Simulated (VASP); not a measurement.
Wanted: the native input for a VASP 6.6.1 run.

```yaml
Task: single point
Functional: PBE
Potentials_or_basis: VASP PAW PBE potentials, release 64 (Ta_pv, In_d)
Cutoff: 500 eV
k_mesh: 4 × 4 × 3
Occupations: gaussian, width 0.2 eV
Spin: no spin polarisation
Dipole_correction: no
Further_INCAR_settings: ALGO = Normal; EDIFF = 1e-06; NBANDS = 40
```

The structure of TaIn4 lies in POSCAR:

```
TaIn4
1.0
    6.1970915706      0.0000000000      0.0000000000
   -3.0985457853      5.3668387297      0.0000000000
    0.0000000000      0.0000000000      5.4358434524
Ta In
1 4
Direct
    0.0000000000      0.0000000000      0.5000000000
    0.5000000000      0.0000000000      0.0000000000
    0.0000000000      0.5000000000      0.0000000000
    0.5000000000      0.5000000000      0.0000000000
    0.0000000000      0.0000000000      0.0000000000
```

The cell was generated, and may not be a known phase.

These files were run (other wordings do the same):

INCAR

```
SYSTEM = TaIn4
PREC     = Accurate       ! precision mode
ENCUT    = 500            ! plane-wave cutoff, eV
EDIFF    = 1E-6           ! SCF threshold, eV
ISMEAR   = 0              ! smearing method
SIGMA    = 0.2            ! smearing width, eV
LREAL    = .FALSE.        ! projectors in reciprocal space
LASPH    = .TRUE.         ! aspherical terms in the spheres
NELM     = 120            ! most SCF steps
ALGO     = Normal         ! electronic algorithm
ISIF     = 2              ! what is computed and relaxed
LWAVE    = .FALSE.        ! write WAVECAR
LCHARG   = .TRUE.         ! write CHGCAR
GGA      = PE             ! functional
LELF     = .TRUE.         ! ELF
LVHAR    = .TRUE.       
NBANDS   = 40             ! bands
GGA_COMPAT= .FALSE.
```

KPOINTS

```
Automatic mesh
0
G
  4 4 3
  0 0 0
```

Potentials or basis: VASP PAW PBE potentials, release 64 (Ta_pv, In_d).

Command:

```sh
$ cat potpaw_PBE.64/Ta_pv/POTCAR potpaw_PBE.64/In_d/POTCAR > POTCAR
$ mpirun -np 1 vasp_std > vasp.out
```

Results of the run:

| Item | Value |
| --- | --- |
| Pressure | 0.0 GPa |
| Band gap on the k mesh | zero (an odd number of electrons rules out a gap without spin polarisation) |

Caveat: the k points lie up to 0.39 Å⁻¹ apart, too coarse for converged energies and pressures of a metal; spin-orbit coupling is left out, which moves the levels of the heavy elements.

It took 73 s on 1 thread of Intel Xeon 8481C (shared host), peak memory 0.3 GiB.
